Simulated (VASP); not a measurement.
# HfSiO4 (I4_1/amd) in VASP: single point with PBE

Aim: the single point of HfSiO4 with PBE.

Everything below comes from runs of VASP 6.6.1. Logs are shortened: lines on timing, memory, paths and dates and some standing lists are left out, and cuts for length are marked.

## 1. The cell of the first run

Symmetry: I4_1/amd, No. 141, tetragonal system. The conventional cell has a = 6.645 Å, b = 6.645 Å, c = 6.015 Å, α = 90.00°, β = 90.00°, γ = 90.00°. Hf (site symmetry -4m2) has 8 O at 2.14 to 2.28 Å within 2.8 Å. Si (site symmetry -4m2) has 4 O at 1.64 Å within 2.2 Å. Within 2.3 Å of O (site symmetry m) lie 1 Si at 1.64 Å and 2 Hf at 2.14 to 2.28 Å.

## 2. Single point, PBE

The input, INCAR:

```
SYSTEM = HfSiO4
ALGO = Normal ; EDIFF = 1E-6
ENCUT = 600 ; GGA = PE
GGA_COMPAT = .FALSE. ; ISIF = 2
ISMEAR = 0 ; LASPH = .TRUE.
LCHARG = .TRUE. ; LELF = .TRUE.
LREAL = Auto ; LVHAR = .TRUE.
LWAVE = .FALSE. ; NBANDS = 138
NELM = 120 ; PREC = Accurate
SIGMA = 0.02
```

The input, KPOINTS:

```
k-points
0
G
  2 2 2
  0 0 0
```

The input, POSCAR:

```
HfSiO4
1.0
   -6.6449050358      0.0000000000      0.0000000000
    0.0000000000      6.6449050358      0.0000000000
    3.3224525179     -3.3224525179     -9.0224221558
Hf Si O
6 6 24
Direct
    0.0000000000      0.0000000000      0.0000000000
    0.3333333333      0.3333333333      0.6666666667
    0.6666666667      0.6666666667      0.3333333333
    0.2500000000      0.7500000000      0.5000000000
    0.5833333333      0.0833333333      0.1666666667
    0.9166666667      0.4166666667      0.8333333333
    0.7500000000      0.2500000000      0.5000000000
    0.0833333333      0.5833333333      0.1666666667
    0.4166666667      0.9166666667      0.8333333333
    0.8333333333      0.8333333333      0.6666666667
    0.1666666667      0.1666666667      0.3333333333
    0.5000000000      0.5000000000      1.0000000000
    0.8936870261      0.7094779486      0.7873740523
    0.2270203595      0.0428112820      0.4540407189
    0.5603536928      0.3761446153      0.1207073856
    0.6261446153      0.3103536928      0.6207073856
    0.9594779486      0.6436870261      0.2873740523
    0.2928112820      0.9770203595      0.9540407189
    0.9945627703      0.3103536928      0.6207073856
    0.3278961036      0.6436870261      0.2873740523
    0.6612294370      0.9770203595      0.9540407189
    0.2270203595      0.4112294370      0.4540407189
    0.5603536928      0.7445627703      0.1207073856
    0.8936870261      0.0778961036      0.7873740523
    0.9571887180      0.7729796405      0.5459592811
    0.2905220514      0.1063129739      0.2126259477
    0.6238553847      0.4396463072      0.8792926144
    0.6896463072      0.3738553847      0.3792926144
    0.0229796405      0.7071887180      0.0459592811
    0.3563129739      0.0405220514      0.7126259477
    0.6896463072      0.0054372297      0.3792926144
    0.0229796405      0.3387705630      0.0459592811
    0.3563129739      0.6721038964      0.7126259477
    0.9221038964      0.1063129739      0.2126259477
    0.2554372297      0.4396463072      0.8792926144
    0.5887705630      0.7729796405      0.5459592811
```

Potentials or basis: VASP PAW PBE potentials, release 64 (Hf_pv, Si, O).

Run with:

```
> cat potpaw_PBE.64/Hf_pv/POTCAR potpaw_PBE.64/Si/POTCAR potpaw_PBE.64/O/POTCAR > POTCAR
> mpirun -np 1 vasp_std > vasp.out
```

OUTCAR:

```text
SYSTEM = HfSiO4
   EDIFF = 1E-6
   ENCUT = 600
   GGA = PE
   ISIF = 2
   ISMEAR = 0
   LASPH = .TRUE.
   LREAL = Auto
   NELM = 120
   PREC = Accurate

 ion  position               nearest neighbor table
   1  0.000  0.000  0.000-  21 2.14  32 2.14  29 2.14  18 2.14  24 2.28  34 2.28  26 2.28  13 2.28
                            10 3.01  11 3.01   5 3.65   6 3.65   6 3.65   5 3.65
   2  0.333  0.333  0.667-  30 2.14  19 2.14  16 2.14  33 2.14  35 2.28  27 2.28  14 2.28  22 2.28
                            12 3.01  11 3.01   6 3.65   4 3.65   6 3.65   4 3.65
   3  0.667  0.667  0.333-  17 2.14  31 2.14  28 2.14  20 2.14  23 2.28  15 2.28  25 2.28  36 2.28
                            12 3.01  10 3.01   5 3.65   4 3.65   5 3.65   4 3.65
   4  0.250  0.750  0.500-  22 2.14  36 2.14  25 2.14  14 2.14  33 2.28  20 2.28  17 2.28  30 2.28
                             8 3.01   9 3.01   2 3.65   3 3.65   3 3.65   2 3.65
   5  0.583  0.083  0.167-  26 2.14  23 2.14  15 2.14  34 2.14  31 2.28  28 2.28  18 2.28  21 2.28
                             7 3.01   9 3.01   3 3.65   1 3.65   3 3.65   1 3.65
   6  0.917  0.417  0.833-  13 2.14  35 2.14  27 2.14  24 2.14  19 2.28  16 2.28  29 2.28  32 2.28
                             7 3.01   8 3.01   2 3.65   1 3.65   2 3.65   1 3.65
   7  0.750  0.250  0.500-  16 1.64  19 1.64  28 1.64  31 1.64   5 3.01   6 3.01
   8  0.083  0.583  0.167-  17 1.64  20 1.64  32 1.64  29 1.64   4 3.01   6 3.01
   9  0.417  0.917  0.833-  30 1.64  33 1.64  21 1.64  18 1.64   4 3.01   5 3.01
  10  0.833  0.833  0.667-  13 1.64  24 1.64  36 1.64  25 1.64   1 3.01   3 3.01
  11  0.167  0.167  0.333-  26 1.64  34 1.64  22 1.64  14 1.64   1 3.01   2 3.01
[... 32 lines left out ...]
 A1 = (  -3.3224525179,  -3.3224525179,   9.0224221558)
 A2 = (   3.3224525179,   3.3224525179,   9.0224221558)
 A3 = (  -3.3224525179,   3.3224525179,  -9.0224221558)

Analysis of symmetry for initial positions (statically):
=====================================================================
 Subroutine PRICEL returns following result:

  LATTYP: Found a body centered tetragonal cell.
 ALAT       =     6.6449050348
 C/A-ratio  =     0.9051970002

  Lattice vectors:

 A1 = (  -3.3224525176,  -3.3224525182,   3.0074740516)
 A2 = (   3.3224525172,   3.3224525186,   3.0074740525)
 A3 = (  -3.3224525172,   3.3224525172,  -3.0074740525)

   3 primitive cells build up your supercell.

 Routine SETGRP: Setting up the symmetry group for a
 body centered tetragonal supercell.

 Subroutine GETGRP returns: Found 16 space group operations
 (whereof  8 operations were pure point group operations)
 out of a pool of 16 trial point group operations.

The static configuration has the point symmetry D_2d.
 The point group associated with its full space group is D_4h.

Analysis of symmetry for dynamics (positions and initial velocities):
=====================================================================
 Subroutine PRICEL returns following result:

  LATTYP: Found a body centered tetragonal cell.
 ALAT       =     6.6449050348
 C/A-ratio  =     0.9051970002

  Lattice vectors:

 A1 = (  -3.3224525176,  -3.3224525182,   3.0074740516)
 A2 = (   3.3224525172,   3.3224525186,   3.0074740525)
 A3 = (  -3.3224525172,   3.3224525172,  -3.0074740525)

   3 primitive cells build up your supercell.

 Routine SETGRP: Setting up the symmetry group for a
 body centered tetragonal supercell.

 Subroutine GETGRP returns: Found 16 space group operations
 (whereof  8 operations were pure point group operations)
 out of a pool of 16 trial point group operations.

The dynamic configuration has the point symmetry D_2d.
 The point group associated with its full space group is D_4h.

 Subroutine INISYM returns: Found 16 space group operations
 (whereof  8 operations are pure point group operations),
 and found     3 'primitive' translations

----------------------------------------------------------------------------------------

                                     Primitive cell

  volume of cell :     132.7943

  direct lattice vectors                    reciprocal lattice vectors
    -3.322452518 -3.322452518  3.007474052    -0.150491240  0.000000000  0.166252473
     3.322452517  3.322452519  3.007474053    -0.000000000  0.150491240  0.166252473
    -3.322452517  3.322452517 -3.007474053    -0.150491240  0.150491240 -0.000000000

  length of vectors
[... 26 lines left out ...]
                 9          26
                10          29
                11          32
                12          34

----------------------------------------------------------------------------------------

 KPOINTS: k-points

Automatic generation of k-mesh.
 Grid dimensions read from file:
 generate k-points for:    2    2    2

 Generating k-lattice:

  Cartesian coordinates                     Fractional coordinates (reciprocal lattice)
    -0.075245620  0.000000000 -0.027708746     0.500000000  0.000000000  0.000000000
     0.000000000  0.075245620 -0.027708746     0.000000000  0.500000000  0.000000000
     0.000000000  0.000000000 -0.055417491     0.000000000  0.000000000  0.500000000

  Length of vectors
     0.080185273  0.080185273  0.055417491

  Shift w.r.t. Gamma in fractional coordinates (k-lattice)
     0.000000000  0.000000000  0.000000000

 Subroutine IBZKPT returns following result:
 ===========================================

 Found      4 irreducible k-points:

 Following reciprocal coordinates:
            Coordinates               Weight
  0.000000  0.000000  0.000000      1.000000
  0.500000  0.000000  0.000000      4.000000
  0.500000  0.500000  0.000000      2.000000
  0.000000  0.000000  0.500000      1.000000
   k-points           NKPTS =      4   k-points in BZ     NKDIM =      4   number of bands    NBANDS=    138
   number of dos      NEDOS =    301   number of ions     NIONS =     36
   total plane-waves  NPLWV = 244944
   dimension x,y,z NGX =    54 NGY =   54 NGZ =   84
   dimension x,y,z NGXF=   108 NGYF=  108 NGZF=  168
   ions per type =               6   6  24
   NGX,Y,Z   is equivalent  to a cutoff of  13.51, 13.51, 13.73 a.u.
   NGXF,Y,Z  is equivalent  to a cutoff of  27.02, 27.02, 27.46 a.u.
 SYSTEM =  HfSiO4
   PREC   = accura    normal or accurate (medium, high low for compatibility)
   ISTART =      0    job   : 0-new  1-cont  2-samecut
   ICHARG =      2    charge: 1-file 2-atom 10-const
   ISPIN  =      1    spin polarized calculation?
   LNONCOLLINEAR =      F non collinear calculations
   LSORBIT =      F    spin-orbit coupling
   LASPH  =      T    aspherical Exc in radial PAW
   ENCUT  =  600.0 eV  44.10 Ry    6.64 a.u.  13.27 13.27 20.32*2*pi/ulx,y,z
   NELM   =    120;   NELMIN=  2; NELMDL= -5     # of ELM steps
   EDIFF  = 0.1E-05   stopping-criterion for ELM
   LREAL  =      T    real-space projection
   EDIFFG = 0.1E-04   stopping-criterion for IOM
   NSW    =      0    number of steps for IOM
   IBRION =     -1    ionic relax: 0-MD 1-quasi-New 2-CG
   NFREE  =      0    steps in history (QN), initial steepest desc. (CG)
   ISIF   =      2    stress and relaxation
   ISYM   =      2    0-nonsym 1-usesym 2-fastsym
   POTIM  = 0.5000    time-step for ionic-motion
   TEBEG  =    0.0;   TEEND  =   0.0 temperature during run
   PSTRESS=    0.0 pullay stress
   NELECT =     228.0000    total number of electrons
   NUPDOWN=      -1.0000    fix difference up-down
   EMIN   =  10.00;   EMAX   =-10.00  energy-range for DOS
   EFERMI =   0.00;   METHOD = LEGACY
   ISMEAR =     0;   SIGMA  =   0.02  broadening in eV -4-tet -1-fermi 0-gaus
   EFERMI_NEDOS =   21; number of points for ismear=-14 and -15
   IALGO  =     38    algorithm
   IMIX   =      4    mixing-type and parameters
     AMIX     =   0.40;   BMIX     =  1.00
     AMIX_MAG =   1.60;   BMIX_MAG =  1.00
  volume/ion in A,a.u.               =      11.07        74.68
  Fermi-wavevector in a.u.,A,eV,Ry     =   1.359209  2.568532 25.136068  1.847449
  Thomas-Fermi vector in A             =   2.485976
   LORBIT       =      0    0 simple, 1 ext, 2 COOP (PROOUT), +10 PAW based schemes
   GGA     = PE    functional components
   LHFCALC =     F    Hartree Fock is set to
   AEXX    =    0.0000 exact exchange contribution
   IVDW    =     0    specifies the selected vdW correction
   LEPSILON=     F    determine dielectric tensor
   LRPA    =     F    only Hartree local field effects (RPA)
 non-spin polarized calculation
 Gauss-broadening in eV      SIGMA  =   0.02
  energy-cutoff  :      600.00
  volume of cell :      398.38
 maximum number of plane-waves:     13353
 NGX is ok and might be reduce to    54
   NGX = 27   NGY = 27   NGZ = 41

 number of electron     227.9999996 magnetization

 Free energy of the ion-electron system (eV)
  ---------------------------------------------------
  ext. energy  EPLUGINS =         0.00000000
  ---------------------------------------------------
  free energy    TOTEN  =      -326.01195830 eV

  energy without entropy =     -326.01195830  energy(sigma->0) =     -326.01195830

 E-fermi :   3.1662     XC(G=0): -10.9390

 val. band max:        3.0555514362   @ k =   0.0000   0.0000   0.0000
 cond. band min:       8.3247527489   @ k =   0.5000   0.5000   0.0000
 fundamental gap:      5.2692013126
 Fermi energy:         3.1661610416

 k-point     1 :       0.0000    0.0000    0.0000
  band No.  band energies     occupation
      1     -26.4215      2.00000
      2     -26.4215      2.00000
      3     -26.4215      2.00000
      4     -26.4215      2.00000
      5     -26.4130      2.00000
      6     -26.4130      2.00000
[... 505 lines left out ...]
    125       9.4313      0.00000
    126       9.4313      0.00000
 [bands above 126 left out]

------------------------ aborting loop because EDIFF is reached ----------------------------------------

  FORCE on cell =-STRESS in cart. coord.  units (eV):
  Direction    XX          YY          ZZ          XY          YZ          ZX
  --------------------------------------------------------------------------------------
  -------------------------------------------------------------------------------------
  Total       -4.9390579     -4.9390579     -4.2704045      0.0000000      0.0000000      0.0000000
  in kB      -19.8634187    -19.8634187    -17.1742941      0.0000000      0.0000000      0.0000000
  external PRESSURE =     -18.9670439 kB  Pullay stress =       0.0000000 kB

 VOLUME and BASIS-vectors are now :
 -----------------------------------------------------------------------------
  energy-cutoff  :      600.00
  volume of cell :      398.38
      direct lattice vectors                 reciprocal lattice vectors
    -6.644905036  0.000000000  0.000000000    -0.150491240  0.000000000 -0.055417491
     0.000000000  6.644905036  0.000000000     0.000000000  0.150491240 -0.055417491
     3.322452518 -3.322452518 -9.022422156     0.000000000  0.000000000 -0.110834982

 POSITION                                       TOTAL-FORCE (eV/Angst)
 -----------------------------------------------------------------------------------
      0.00000      0.00000      0.00000         0.000000      0.000000      0.000000
      0.00000     -0.00000     -6.01495         0.000000      0.000000      0.000000
     -3.32245      3.32245     -3.00747         0.000000      0.000000      0.000000
      0.00000      3.32245     -4.51121         0.000000      0.000000      0.000000
     -3.32245     -0.00000     -1.50374         0.000000      0.000000      0.000000
     -3.32245      0.00000     -7.51869         0.000000      0.000000      0.000000
[... 28 lines left out ...]
      1.22405      0.00000     -7.93335         0.125384      0.000000      0.114069
     -2.09840      3.32245     -4.92588         0.125384      0.000000      0.114069
 -----------------------------------------------------------------------------------
    total drift:                               -0.000000     -0.000000      0.000000

  FREE ENERGIE OF THE ION-ELECTRON SYSTEM (eV)
  ---------------------------------------------------
  free  energy   TOTEN  =      -326.0119583005 eV

  energy  without entropy=     -326.0119583005  energy(sigma->0) =     -326.01195830
```

Run time: 15 min. Hardware: 1 thread of Oxide Virtual Turin-like, shared host; peak memory 0.6 GiB.

Results:

```
Free energy            : -326.0120 eV
Pressure               : -1.9 GPa
Largest force          : 0.170 eV/Å
Band gap on the k mesh : 5.27 eV
```

Forces in eV/Å, atoms in the order of the input:
```
Hf   0.000  0.000  0.000
Hf   0.000  0.000  0.000
Hf   0.000  0.000  0.000
Hf   0.000  0.000  0.000
Hf   0.000  0.000  0.000
Hf   0.000  0.000  0.000
Si   0.000  0.000  0.000
Si   0.000  0.000  0.000
Si   0.000  0.000  0.000
Si   0.000  0.000  0.000
Si   0.000  0.000  0.000
Si   0.000  0.000  0.000
O    0.000 -0.125 -0.114
O    0.000 -0.125 -0.114
O    0.000 -0.125 -0.114
O    0.125  0.000 -0.114
O    0.125  0.000 -0.114
O    0.125  0.000 -0.114
O   -0.125  0.000 -0.114
O   -0.125  0.000 -0.114
O   -0.125  0.000 -0.114
O    0.000  0.125 -0.114
O    0.000  0.125 -0.114
O    0.000  0.125 -0.114
O   -0.125  0.000  0.114
O   -0.125  0.000  0.114
O   -0.125  0.000  0.114
O    0.000  0.125  0.114
O    0.000  0.125  0.114
O    0.000  0.125  0.114
O    0.000 -0.125  0.114
O    0.000 -0.125  0.114
O    0.000 -0.125  0.114
O    0.125  0.000  0.114
O    0.125  0.000  0.114
O    0.125  0.000  0.114
```

Stress tensor (GPa, compression positive):
```
-1.99  0.00  0.00
 0.00 -1.99  0.00
 0.00  0.00 -1.72
```

Caveat: the k points lie up to 0.50 Å⁻¹ apart; spin-orbit coupling is left out, which moves the levels of the heavy elements. A k mesh can miss the band edges.
